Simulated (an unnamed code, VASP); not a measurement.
# Ni in VASP and in the unnamed code

```
Ni
1.0
     0.00000    1.71246    1.71246
     1.71246    0.00000    1.71246
     1.71246    1.71246    0.00000
Ni
1
Direct
  0.00000 0.00000 0.00000
```

Alike in both runs: task single point; functional LDA; k mesh 16 × 16 × 16; occupations fermi-dirac, width 0.05 eV; collinear spin.

|  | VASP | unnamed code |
| --- | --- | --- |
| version | VASP 6.6.1 | unnamed code |
| potentials or method | VASP PAW LDA potentials, release 64 (Ni), cutoff 520 eV | plane waves (420 eV) with PAW, scalar-relativistic |
| valence electrons in the cell | 10 | 18 |

The unnamed code gave:

- pressure (GPa): -0.4
- net moment per atom (μB): 0.58
- size of the moment on the site where the two differ most (μB): 0.60

**Question.** Estimate VASP's values.

**Answer.** Pressure (GPa): -0.6; net moment per atom (μB): 0.57; size of the moment on the site where the two differ most (μB): 0.57.

LDA's correlation is that of Perdew and Zunger in VASP and of Perdew and Wang (1992) in the unnamed code. Site moments also hang on the region over which each program counts them. VASP's potentials hold 10 valence electrons a cell and the unnamed code's 18, so a difference there can come from the potentials and not from the codes.

How long it took:

|  | VASP | unnamed code |
| --- | --- | --- |
| wall time | not given | 2 s |
| run on | 1 core | 2 threads |
| processor | Intel Xeon Platinum 8488C (Sapphire Rapids) | Arm Neoverse V2 |
| launch command | `mpirun -np 1 vasp_std > vasp.out` | `dft run input.yaml --threads 2 --pin off --max-ram 5120MiB --backend cpu --events-out ev --progress --plain --runs-dir out` |

Each run was timed once on a shared host, so it is rough. A time includes anything else that the run computed. The unnamed code was a development build. These times show the scale of the cost.
